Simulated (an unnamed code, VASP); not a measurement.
**TiS2 in VASP and in the unnamed code**

Contents of INCAR:

```
PREC = Accurate ; ENCUT = 500
EDIFF = 1E-6 ; ISMEAR = -1
SIGMA = 0.02 ; LREAL = F
LASPH = T ; NELM = 120
ALGO = Normal ; ISIF = 2
LWAVE = F ; LCHARG = F
GGA = PE ; NBANDS = 19
GGA_COMPAT = F
```

File KPOINTS:

```
regular mesh
0
Gamma
  12 12 4
```

The input POSCAR:

```
TiS2
1.0
    3.4106015318      0.0000000000      0.0000000000
   -1.7053007659      2.9536675687      0.0000000000
    0.0000000000      0.0000000000      6.0744353407
Ti S
1 2
Direct
    0.0000000000      0.0000000000      0.0000000000
    0.3333333333      0.6666666667      0.2323361297
    0.6666666667      0.3333333333      0.7676638703
```

Input for the unnamed code:

```yaml
crystal:
  lattice:
    - [3.4106015318, 0.0, 0.0]
    - [-1.7053007659, 2.9536675687, 0.0]
    - [0.0, 0.0, 6.0744353407]
  atoms:
    - { symbol: Ti, position: [0.0, 0.0, 0.0] }
    - { symbol: S, position: [0.3333333333, 0.6666666667, 0.2323361297] }
    - { symbol: S, position: [0.6666666667, 0.3333333333, 0.7676638703] }
kpoints:
  mp_grid: { grid: [12, 12, 4] }
  band_path:
    path:
      - [0.0, 0.0, 0.0]
      - [0.5, 0.0, 0.0]
      - [0.3333333333, 0.3333333333, 0.0]
      - [0.0, 0.0, 0.5]
      - [0.5, 0.0, 0.5]
      - [0.3333333333, 0.3333333333, 0.5]
      - [0.0, 0.5, 0.5]
    npoints: 1
hamiltonian:
  xc: pbe
scf:
  occupations: { method: fermi_dirac, width: 0.02 }
  n_extra_bands: 4
output:
  forces: true
  stress: true
  eigenvalues: true
```

Change from the starting cell: uniaxial_z strain +5.8%.

Alike in both runs: task single point; functional PBE; k mesh 12 × 12 × 4; occupations fermi-dirac, width 0.02 eV; no spin polarisation.

|  | VASP | unnamed code |
| --- | --- | --- |
| version | VASP 6.6.1 | unnamed code |
| potentials or method | VASP PAW PBE potentials, release 64 (Ti_sv, S) | plane waves, PAW |
| plane-wave cutoff (eV) | 500 | 420 |
| valence electrons in the cell | 24 | 24 |

```tsv
	VASP	unnamed code	unnamed code less VASP
pressure (GPa)	0.8	0.8	+0.05
traceless stress, the component that is largest in VASP (GPa)	0.42	0.35	-0.068
rms of the force components (eV/Å)	0.047	0.044	-0.0029
```

Atom by atom the forces differ by 0.003 eV/Å (rms over components). With one functional, cell and mesh, what is left measures potentials, basis and numerics.

Time and hardware:

|  | VASP | unnamed code |
| --- | --- | --- |
| wall time | not given | 0.83 s |
| run on | 1 core | 4 threads |
| processor | Intel Xeon 8259CL | Intel Xeon Platinum 8559C (Emerald Rapids) |
| launch command | `mpirun -np 1 vasp_std > vasp.out` | `dft run input.yaml --threads 4 --pin off --max-ram 3686MiB --backend cpu --events-out ev --progress --plain --runs-dir out` |

Each time is that of a single run on a shared host, so it is rough. A time includes anything else that the run computed. The unnamed code was a development build.
